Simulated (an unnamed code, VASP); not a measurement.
## Two plane-wave programs on ZnS

File INCAR:

```
PREC     = Accurate       # precision mode
ENCUT    = 520            # plane-wave cutoff, eV
EDIFF    = 1E-6           # SCF threshold, eV
ISMEAR   = 0              # smearing method
SIGMA    = 0.05           # smearing width, eV
LREAL    = F              # projectors in reciprocal space
LASPH    = T              # aspherical terms in the spheres
NELM     = 60             # most SCF steps
ALGO     = Normal         # electronic algorithm
ISIF     = 2              # what is computed and relaxed
LWAVE    = F              # write WAVECAR
LCHARG   = F              # write CHGCAR
GGA      = PS             # functional
NBANDS   = 66             # bands
```

Contents of KPOINTS:

```
Automatic mesh
0
Gamma
  9 9 2
```

File POSCAR:

```
ZnS
1.0
    3.8919133123      0.0000000000      0.0000000000
   -1.9459566561      3.3704957978      0.0000000000
    0.0000000000      0.0000000000     17.5704318396
Zn S
6 6
Direct
    0.0000000000      0.0000000000      0.0000277175
    0.0000000000      0.0000000000      0.5000277175
    0.3333333333      0.6666666667      0.1668215992
    0.6666666667      0.3333333333      0.6668215992
    0.6666666667      0.3333333333      0.3332753580
    0.3333333333      0.6666666667      0.8332753580
    0.0000000000      0.0000000000      0.1251125986
    0.0000000000      0.0000000000      0.6251125986
    0.3333333333      0.6666666667      0.2916367831
    0.6666666667      0.3333333333      0.7916367831
    0.6666666667      0.3333333333      0.4581259436
    0.3333333333      0.6666666667      0.9581259436
```

Input for the unnamed code:

```yaml
crystal:
  lattice:
    - [3.8919133123, 0.0, 0.0]
    - [-1.9459566561, 3.3704957978, 0.0]
    - [0.0, 0.0, 17.5704318396]
  atoms:
    - { symbol: Zn, position: [0.0, 0.0, 2.77175e-05] }
    - { symbol: Zn, position: [0.0, 0.0, 0.5000277175] }
    - { symbol: Zn, position: [0.3333333333, 0.6666666667, 0.1668215992] }
    - { symbol: Zn, position: [0.6666666667, 0.3333333333, 0.6668215992] }
    - { symbol: Zn, position: [0.6666666667, 0.3333333333, 0.333275358] }
    - { symbol: Zn, position: [0.3333333333, 0.6666666667, 0.833275358] }
    - { symbol: S, position: [0.0, 0.0, 0.1251125986] }
    - { symbol: S, position: [0.0, 0.0, 0.6251125986] }
    - { symbol: S, position: [0.3333333333, 0.6666666667, 0.2916367831] }
    - { symbol: S, position: [0.6666666667, 0.3333333333, 0.7916367831] }
    - { symbol: S, position: [0.6666666667, 0.3333333333, 0.4581259436] }
    - { symbol: S, position: [0.3333333333, 0.6666666667, 0.9581259436] }
basis:
  ecutwfc: 520.0
kpoints:
  mp_grid: { grid: [9, 9, 2] }
hamiltonian:
  xc: pbesol
scf:
  occupations: { method: gaussian, width: 0.05 }
output:
  forces: true
  stress: true
  eigenvalues: true
```

Alike in both runs: task single point; functional PBEsol; k mesh 9 × 9 × 2; occupations gaussian, width 0.05 eV; no spin polarisation.

```csv
,VASP,unnamed code
version,VASP 6.6.1,unnamed code
potentials or method,"VASP PAW PBE potentials, release 64 (Zn, S)","scalar-relativistic, plane waves, PAW"
plane-wave cutoff (eV),520,520
valence electrons in the cell,108,108
```

The unnamed code gave:

- gap on the k mesh at the Fermi level (eV): 1.95
- least direct gap on the mesh (eV): 1.95
- pressure (GPa): 1.0
- traceless stress, the component that is largest in VASP (GPa): 9.31
- rms of the force components (eV/Å): 0.472

Problem. Estimate VASP's values.

Solution. gap on the k mesh at the Fermi level (eV): 1.96; least direct gap on the mesh (eV): 1.96; pressure (GPa): 1.3; traceless stress, the component that is largest in VASP (GPa): 9.34; rms of the force components (eV/Å): 0.474.

VASP's potentials were made for PBE, not for PBEsol. Atom by atom the forces differ by 0.003 eV/Å (rms over components).

Cost of the runs:

- unnamed code: 16 s of wall time on 4 threads of an Arm Neoverse V1, started by `dft run input.yaml --threads 4 --pin off --max-ram 8192MiB --backend cpu --events-out ev --progress --plain --runs-dir out`.

Each time is that of a single run on a shared host, so it is rough. A time includes anything else that the run computed. The unnamed code was a development build. These times show the scale of the cost.
